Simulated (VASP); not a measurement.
Write the native input for VASP 6.6.1 that does the following.

* Task: single point
* Functional: r2SCAN
* Potentials or basis: VASP PAW PBE potentials, release 64 (P)
* Cutoff: 440 eV
* k mesh: 1 × 1 × 1
* Occupations: gaussian, width 0.01 eV
* Spin: no spin polarisation
* Dipole correction: no
* Further INCAR settings: ALGO = Normal; EDIFF = 1e-06; NBANDS = 18

Molecule: P4, in a box.

```
P
1.0
    12.00000    0.00000    0.00000
     0.00000   12.50000    0.00000
     0.00000    0.00000   13.00000
P
4
Direct
  0.56473 0.56214 0.55975
  0.56473 0.43786 0.44025
  0.43527 0.56214 0.44025
  0.43527 0.43786 0.55975
```

One way to write it, as run:

POSCAR

```
P
1.0
   12.0000000000      0.0000000000      0.0000000000
    0.0000000000     12.5000000000      0.0000000000
    0.0000000000      0.0000000000     13.0000000000
P
4
Direct
    0.5647290013      0.5621403193      0.5597504172
    0.5647290013      0.4378596807      0.4402495828
    0.4352709987      0.5621403193      0.4402495828
    0.4352709987      0.4378596807      0.5597504172
```

INCAR.step1

```
ALGO     = Normal         # electronic algorithm
EDIFF    = 1E-5           # SCF threshold, eV
ENCUT    = 440            # plane-wave cutoff, eV
GGA      = PE             # functional
GGA_COMPAT= F            
ISMEAR   = 0              # smearing method
LASPH    = T              # aspherical terms in the spheres
LCHARG   = F              # write CHGCAR
LREAL    = F              # projectors in reciprocal space
LWAVE    = T              # write WAVECAR
NBANDS   = 18             # bands
NELM     = 120            # most SCF steps
NELMDL   = -8           
PREC     = Accurate       # precision mode
SIGMA    = 0.01           # smearing width, eV
```

INCAR.step2

```
ALGO     = Normal         # electronic algorithm
EDIFF    = 1E-6           # SCF threshold, eV
ENCUT    = 440            # plane-wave cutoff, eV
GGA_COMPAT= F            
ISIF     = 2              # what is computed and relaxed
ISMEAR   = 0              # smearing method
ISTART   = 1            
LASPH    = T              # aspherical terms in the spheres
LCHARG   = F              # write CHGCAR
LMIXTAU  = T            
LREAL    = F              # projectors in reciprocal space
LWAVE    = F              # write WAVECAR
METAGGA  = R2SCAN         # meta-GGA
NBANDS   = 18             # bands
NELM     = 120            # most SCF steps
PREC     = Accurate       # precision mode
SIGMA    = 0.01           # smearing width, eV
```

KPOINTS

```
k-points
0
Gamma
  1 1 1
```

Potentials or basis: VASP PAW PBE potentials, release 64 (P).

Launch:

```sh
$ cat potpaw_PBE.64/P/POTCAR > POTCAR
$ cp INCAR.step1 INCAR
$ mpirun -np 1 vasp_gam > vasp.out
$ cp INCAR.step2 INCAR
$ mpirun -np 1 vasp_gam > vasp.out
```

It gave:

```json
{
  "Largest force": "0.460 eV/Å",
  "Gap between the frontier levels": "5.37 eV"
}
```

Caveat: the PAW data sets were made with another functional, which shifts forces and pressure a little.

Run time: 3.5 min on 1 thread of Intel(R) Xeon(R) 6975P-C (Granite Rapids), on a shared host, peak memory 1.3 GiB.
